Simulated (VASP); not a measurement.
A run of VASP 6.6.1 is set up as follows.

INCAR

```
SYSTEM = H7C3ClO
PREC = Accurate ; ENCUT = 520
EDIFF = 1E-6 ; ISMEAR = 0
SIGMA = 0.005 ; LREAL = .False.
LASPH = .True. ; NELM = 120
ALGO = Normal ; ISIF = 2
LWAVE = .False. ; LCHARG = .True.
GGA = RE ; IVDW = 12
LELF = .True. ; LVHAR = .True.
NBANDS = 28 ; GGA_COMPAT = .False.
NELMDL = -8
```

The input KPOINTS:

```
regular mesh
0
Gamma
  1 1 1
  0 0 0
```

Contents of POSCAR:

```
H7C3ClO
1.0
   15.1893732381      0.0000000000      0.0000000000
    0.0000000000     15.6893732381      0.0000000000
    0.0000000000      0.0000000000     16.1893732381
O C Cl H
1 3 1 7
Direct
    0.5677281380      0.6256416968      0.5533373720
    0.5566745509      0.5538763131      0.4995849078
    0.4757149531      0.4997355220      0.5217205431
    0.4694957254      0.4209680801      0.4669128784
    0.3730082150      0.3579276699      0.4906632604
    0.5164988030      0.6620342732      0.5470934618
    0.6171493532      0.5160470081      0.5066452957
    0.5530549261      0.5744022994      0.4343017297
    0.4155448781      0.5381580820      0.5144382649
    0.4797610854      0.4806636243      0.5869101298
    0.4642901799      0.4377604012      0.4013381426
    0.5262551119      0.3786666999      0.4753487439
```

Potentials or basis: VASP PAW PBE potentials, release 64 (O, C, Cl, H).

Command:

```sh
$ cat potpaw_PBE.64/O/POTCAR potpaw_PBE.64/C/POTCAR potpaw_PBE.64/Cl/POTCAR potpaw_PBE.64/H/POTCAR > POTCAR
$ mpirun -np 1 vasp_gam > vasp.out
```

Question: Predict the dispersion energy per atom.

Answer: -0.052 eV.

Question: Estimate the largest force.

Answer: 0.140 eV/Å.

Question: Predict the gap between the frontier levels.

Answer: 5.54 eV.

Forces in eV/Å, atoms in the order of the input:
```
O    0.086  0.043  0.077
C   -0.001 -0.118 -0.076
C    0.005 -0.001 -0.001
C   -0.075 -0.048  0.018
Cl   0.066  0.041 -0.018
H   -0.082  0.084  0.005
H    0.012 -0.005  0.006
H   -0.001  0.008 -0.012
H   -0.018  0.012 -0.006
H    0.005 -0.007  0.017
H   -0.009  0.004 -0.018
H    0.012 -0.015  0.006
```

Caveat: the PAW data sets were made with another functional, which shifts forces and pressure a little.

Cost: the revPBE+D3(BJ) single point behind this (12 atoms in its input) took 4.3 min (wall time) on one MPI rank of Intel Xeon 8481C. The host was shared with other jobs.
